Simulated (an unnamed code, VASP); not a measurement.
**Si4C3 in VASP and in the unnamed code**

```
CELL_PARAMETERS angstrom
4.35725 0.00000 0.00000
0.00000 4.35725 0.00000
0.00000 0.00000 4.35725
ATOMIC_POSITIONS crystal
Si 0.25193 0.74807 0.25193
Si 0.74807 0.25193 0.25193
Si 0.25193 0.25193 0.74807
Si 0.74807 0.74807 0.74807
C 0.00000 0.00000 0.50000
C 0.50000 0.00000 0.00000
C 0.00000 0.50000 0.00000
```

Change from the starting cell: species swapped into the Sn3As4 type (P-43m, No. 215).

Alike in both runs: functional PBE; k mesh 8 × 8 × 8; occupations gaussian, width 0.1 eV; no spin polarisation.

The unnamed code relaxed the structure, and its values are those at the end. VASP's run is a single point on that final structure, the one shown.

```csv
,VASP,unnamed code
version,VASP 6.6.1,unnamed code
potentials or method,"VASP PAW PBE potentials, release 64 (Si, C)","scalar-relativistic, plane waves, PAW"
plane-wave cutoff (eV),520,420
valence electrons in the cell,28,28
```

```tsv
	VASP	unnamed code	unnamed code less VASP
gap on the k mesh at the Fermi level (eV)	none	none	-
pressure (GPa)	0.0	0.0	+0.01
rms of the force components (eV/Å)	0.007	0.000	-0.0070
```

A gap of «none» marks a metal or a gap that the smearing closes.

Time and hardware:

- unnamed code: 38 s of wall time on 1 thread of an Intel Xeon Platinum 8259CL (Skylake/Cascade Lake), started by `dft run input.yaml --threads 1 --pin off --max-ram 2560MiB --backend cpu --events-out ev --progress --plain --runs-dir out`.

Each run was timed once on a host shared with other jobs, which can slow it. The unnamed code's time covers its whole relaxation, of 5 steps. The unnamed code was a development build. These times show the scale of the cost.
